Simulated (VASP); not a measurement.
# CuO (C2/c) in VASP: settings compared, part 2 of 2

VASP 6.6.1.

## 4. Single point, PBEsol+U

File INCAR:

```
SYSTEM = CuO
PREC = Accurate
ENCUT = 520
EDIFF = 1E-6
ISMEAR = -1
SIGMA = 0.05
LREAL = .FALSE.
LASPH = .TRUE.
NELM = 150
ALGO = Fast
ISIF = 2
LWAVE = .FALSE.
LCHARG = .FALSE.
LMAXMIX = 4
LDAU = .TRUE.
LDAUTYPE = 2
LDAUL = 2 -1
LDAUU = 8 0
LDAUJ = 0 0
LDAUPRINT = 1
GGA = PS
NBANDS = 25
```

File KPOINTS:

```
regular mesh
0
G
  10 10 5
  0 0 0
```

File POSCAR:

```
CuO
1.0
    2.3418500000     -1.7113000000      0.0000000000
    2.3418500000      1.7113000000      0.0000000000
   -0.8500274268      0.0000000000      5.0578693947
Cu O
2 2
Direct
    0.5000000000      0.0000000000      0.5000000000
    0.0000000000      0.5000000000      0.0000000000
    0.4184000000      0.5816000000      0.7500000000
    0.5816000000      0.4184000000      0.2500000000
```

Potentials or basis: VASP PAW PBE potentials, release 64 (Cu, O).

Command:

```bash
$ cat potpaw_PBE.64/Cu/POTCAR potpaw_PBE.64/O/POTCAR > POTCAR
$ mpirun -np 1 vasp_std > vasp.out
```

OUTCAR:

```text
SYSTEM = CuO
   PREC = Accurate
   ENCUT = 520
   EDIFF = 1E-6
   ISMEAR = -1
   LREAL = .FALSE.
   LASPH = .TRUE.
   NELM = 150
   ISIF = 2
   GGA = PS

 ion  position               nearest neighbor table
   1  0.500  0.000  0.500-   3 1.95   4 1.95   4 1.96   3 1.96
   2  0.000  0.500  0.000-   4 1.95   3 1.95   4 1.96   3 1.96
   3  0.418  0.582  0.750-   2 1.95   1 1.95   2 1.96   1 1.96
   4  0.582  0.418  0.250-   1 1.95   2 1.95   2 1.96   1 1.96

  LATTYP: Found a base centered monoclinic cell.
 ALAT       =     4.6837000000
 B/A-ratio  =     0.7307470589
[... 945 lines left out ...]
  --------------------------------------------------------------------------------------
  -------------------------------------------------------------------------------------
  Total       -2.1948224     -1.4779538     -2.8058090      0.0000000      0.0000000      0.1541059
  in kB      -86.7415412    -58.4101874   -110.8883327      0.0000000      0.0000000      6.0904167
  external PRESSURE =     -85.3466871 kB  Pullay stress =       0.0000000 kB

 VOLUME and BASIS-vectors are now :
 -----------------------------------------------------------------------------
  energy-cutoff  :      520.00
  volume of cell :       40.54
      direct lattice vectors                 reciprocal lattice vectors
     2.341850000 -1.711300000  0.000000000     0.213506416 -0.292175539  0.035881968
     2.341850000  1.711300000  0.000000000     0.213506416  0.292175539  0.035881968
    -0.850027427  0.000000000  5.057869395     0.000000000  0.000000000  0.197711709

 POSITION                                       TOTAL-FORCE (eV/Angst)
 -----------------------------------------------------------------------------------
      0.74591     -0.85565      2.52893        -0.000000     -0.000000      0.000000
      1.17092      0.85565      0.00000        -0.000000      0.000000      0.000000
      1.70433      0.27928      3.79340         0.000000     -0.282640     -0.000000
      2.12934     -0.27928      1.26447        -0.000000      0.282640      0.000000
 -----------------------------------------------------------------------------------
    total drift:                                0.000000      0.000000     -0.000000

  FREE ENERGIE OF THE ION-ELECTRON SYSTEM (eV)
  ---------------------------------------------------
  free  energy   TOTEN  =       -16.3477992386 eV

  energy  without entropy=      -16.3313085076  energy(sigma->0) =      -16.33955387
```

OSZICAR:

```text
N       E                     dE             d eps       ncg     rms          rms(c)
DAV:   1     0.300141037621E+03    0.30014E+03   -0.16587E+04  7402   0.223E+03
DAV:   2     0.200160217611E+02   -0.28013E+03   -0.25899E+03  7218   0.403E+02
DAV:   3    -0.175286177451E+02   -0.37545E+02   -0.35811E+02  8025   0.162E+02
DAV:   4    -0.187546762328E+02   -0.12261E+01   -0.12175E+01  8588   0.310E+01
DAV:   5    -0.187773835801E+02   -0.22707E-01   -0.22699E-01  8619   0.407E+00    0.117E+01
RMM:   6    -0.175073862652E+02    0.12700E+01   -0.14482E+01  8297   0.492E+01    0.807E+00
RMM:   7    -0.163228847957E+02    0.11845E+01   -0.43059E+00  8088   0.289E+01    0.219E+00
RMM:   8    -0.163354649125E+02   -0.12580E-01   -0.19380E-01  9225   0.315E+00    0.132E+00
RMM:   9    -0.163592388108E+02   -0.23774E-01   -0.69075E-02  8483   0.355E+00    0.866E-01
RMM:  10    -0.163465965278E+02    0.12642E-01   -0.38881E-02  9053   0.202E+00    0.962E-02
RMM:  11    -0.163477344675E+02   -0.11379E-02   -0.10755E-02  9533   0.928E-01    0.114E-01
RMM:  12    -0.163477116640E+02    0.22804E-04   -0.22923E-03  8584   0.543E-01    0.412E-02
RMM:  13    -0.163477748604E+02   -0.63196E-04   -0.81246E-04  9486   0.319E-01    0.130E-02
RMM:  14    -0.163477959157E+02   -0.21055E-04   -0.23843E-04  9830   0.121E-01    0.845E-03
RMM:  15    -0.163477978456E+02   -0.19299E-05   -0.34957E-05  8202   0.626E-02    0.470E-03
RMM:  16    -0.163477990414E+02   -0.11958E-05   -0.17727E-05  7584   0.374E-02    0.180E-03
RMM:  17    -0.163477992386E+02   -0.19722E-06   -0.25859E-06  5279   0.123E-02
   1 F= -.16347799E+02 E0= -.16339554E+02  d E =-.164907E-01
```

stdout:

```text
POSCAR found type information on POSCAR CuO
 POSCAR found :  2 types and       4 ions
 scaLAPACK will be used
 -----------------------------------------------------------------------------
|                                                                             |
|                                                                             |
|     You enforced a specific xc type in the INCAR file but a different       |
|     I HOPE YOU KNOW WHAT YOU ARE DOING!                                     |
|                                                                             |
 -----------------------------------------------------------------------------

 LDA part: xc-table for (Slater+PW92), standard interpolation
 POSCAR, INCAR and KPOINTS ok, starting setup
 FFT: planning ... GRIDC
 FFT: planning ... GRID_SOFT
 FFT: planning ... GRID
 WAVECAR not read
 entering main loop
```

Wall time 2.8 min (1 thread of Oxide Virtual Turin-like, shared host); peak memory 0.21 GiB.

Results:

- Free energy: -16.3478 eV
- Pressure: -8.5 GPa
- Largest force: 0.283 eV/Å
- Band gap on the k mesh: zero (bands 17 and 18 overlap by 0.68 eV)

Forces on the atoms (eV/Å):
```
Cu   0.000  0.000  0.000
Cu   0.000  0.000  0.000
O    0.000 -0.283  0.000
O    0.000  0.283  0.000
```

Levels at points of the mesh, in eV from the Fermi level:
| k point | band 15 | band 16 | band 17 | band 18 | band 19 | band 20 |
| --- | --- | --- | --- | --- | --- | --- |
| (0.00, 0.00, 0.00) | -2.49 | -2.07 | 0.26 | 1.00 | 2.13 | 6.80 |
| (0.50, 0.00, 0.00) | -2.45 | -1.79 | 0.10 | 0.37 | 5.68 | 7.13 |
| (0.50, 0.50, 0.00) | -2.38 | -2.24 | -1.10 | 1.16 | 4.20 | 7.82 |

Eigenvalues of the final occupation matrices:
```tsv
site	spin	trace	eigenvalues
site 1 d	1	4.70	0.81 0.96 0.97 0.97 0.98
site 1 d	2	4.70	0.81 0.96 0.97 0.97 0.98
site 2 d	1	4.70	0.81 0.96 0.97 0.97 0.98
site 2 d	2	4.70	0.81 0.96 0.97 0.97 0.98
```

Caveat: the stress differs along the axes, from -11 to -6 GPa; the PAW data sets were made with another functional, which shifts forces and pressure a little; U without spin polarisation on a metal has little footing.

## 5. Single point, r2SCAN0

This run uses another cell than the first one, of 10.28 Å³/atom.

File POSCAR:

```
CuO
1.0
    2.2325803902     -1.8092945050      0.0573685812
    2.2325803902      1.8092945050      0.0573685812
   -0.6864623152      0.0000000000      5.0729277568
Cu O
2 2
Direct
    0.5000000000      0.0000000000      0.5000000000
    0.0000000000      0.5000000000      0.0000000000
    0.4591780706      0.5408219294      0.7500000000
    0.5408219294      0.4591780706      0.2500000000
```

File INCAR.step1:

```
SYSTEM = CuO
PREC = Accurate ; ENCUT = 520
EDIFF = 1E-5 ; ISMEAR = -1
SIGMA = 0.05 ; LREAL = .FALSE.
LASPH = .TRUE. ; NELM = 80
ALGO = Normal ; ISIF = 2
LWAVE = .TRUE. ; LCHARG = .FALSE.
GGA = PE ; NBANDS = 25
```

File INCAR.step2:

```
SYSTEM = CuO
PREC = Accurate ; ENCUT = 520
EDIFF = 1E-7 ; ISMEAR = -1
SIGMA = 0.05 ; LREAL = .FALSE.
LASPH = .TRUE. ; NELM = 80
ALGO = Normal ; ISIF = 2
LWAVE = .FALSE. ; LCHARG = .FALSE.
METAGGA = R2SCAN ; LHFCALC = .TRUE.
AEXX = 0.25 ; LMIXTAU = .TRUE.
PRECFOCK = Normal ; ISTART = 1
NBANDS = 25
```

File KPOINTS:

```
regular mesh
0
G
  5 5 3
  0 0 0
```

Command:

```bash
$ cat potpaw_PBE.64/Cu/POTCAR potpaw_PBE.64/O/POTCAR > POTCAR
$ cp INCAR.step1 INCAR
$ mpirun -np 1 vasp_std > vasp.out
$ cp INCAR.step2 INCAR
$ mpirun -np 1 vasp_std > vasp.out
```

Run time: 2.3 h. Hardware: 1 thread of Oxide Virtual Turin-like, shared host; peak memory 0.16 GiB.

Results (log left out):

* Free energy: -37.4413 eV
* Pressure: 1.0 GPa
* Largest force: 0.007 eV/Å
* Band gap on the k mesh: zero (bands 17 and 18 overlap by 1.34 eV)

Forces on the atoms (eV/Å):
```
Cu   0.000  0.000  0.000
Cu   0.000  0.000  0.000
O    0.000  0.007  0.000
O    0.000 -0.007  0.000
```

Stress tensor (GPa, compression positive):
```
 0.54  0.00 -0.10
 0.00  1.54  0.00
-0.10  0.00  0.88
```

Levels at points of the mesh, in eV from the Fermi level:
```tsv
k point	band 15	band 16	band 17	band 18	band 19	band 20
(0.00, 0.00, 0.00)	-4.14	-4.00	0.71	1.38	2.92	7.68
```

Caveat: the k points lie up to 0.45 Å⁻¹ apart, too coarse for converged energies and pressures of a metal; the PAW data sets were made with another functional, which shifts forces and pressure a little.

## 6. The runs side by side

```tsv
level	U	cell	k mesh	grid for exact exchange (PRECFOCK)	share of exact exchange	screening parameter	gap on the mesh (eV)	pressure (GPa)	largest force (eV/Å)
PBE-based screened hybrid with 5 % exact exchange	-	a = 2.900, b = 2.900, c = 5.129 Å, angles 97.7, 97.7, 72.3°, 4 atoms, atomic positions A	5 × 5 × 3	Normal	0.05	0.2 1/Å	none	5.2	0.22
PBEsol+U	Cu d U = 6.0 eV	a = 2.900, b = 2.900, c = 5.129 Å, angles 97.7, 97.7, 72.3°, 4 atoms, atomic positions A	10 × 10 × 5	-	-	-	none	-6.8	0.28
PBEsol+U	Cu d U = 8.0 eV	a = 2.900, b = 2.900, c = 5.129 Å, angles 97.7, 97.7, 72.3°, 4 atoms, atomic positions A	10 × 10 × 5	-	-	-	none	-8.5	0.28
r2SCAN0	-	a = 2.874, b = 2.874, c = 5.119 Å, angles 94.8, 94.8, 78.0°, 4 atoms, atomic positions B	5 × 5 × 3	Normal	0.25	-	none	1.0	0.01
```

Alike in all rows: task single point; potentials or basis VASP PAW PBE potentials, release 64 (Cu, O); no spin polarisation; cutoff (eV) 520; smearing fermi-dirac 0.05 eV.

Caveats: some runs use coarse meshes; the PAW data sets were made with another functional, which shifts forces and pressure a little; U without spin polarisation on a metal has little footing (at least some runs); the cell stands under tension (at least some runs); the stress differs along the axes, from -11 to -6 GPa (at least some runs).

Total energies depend on the potentials used, so only differences within one code and one set of settings carry meaning.
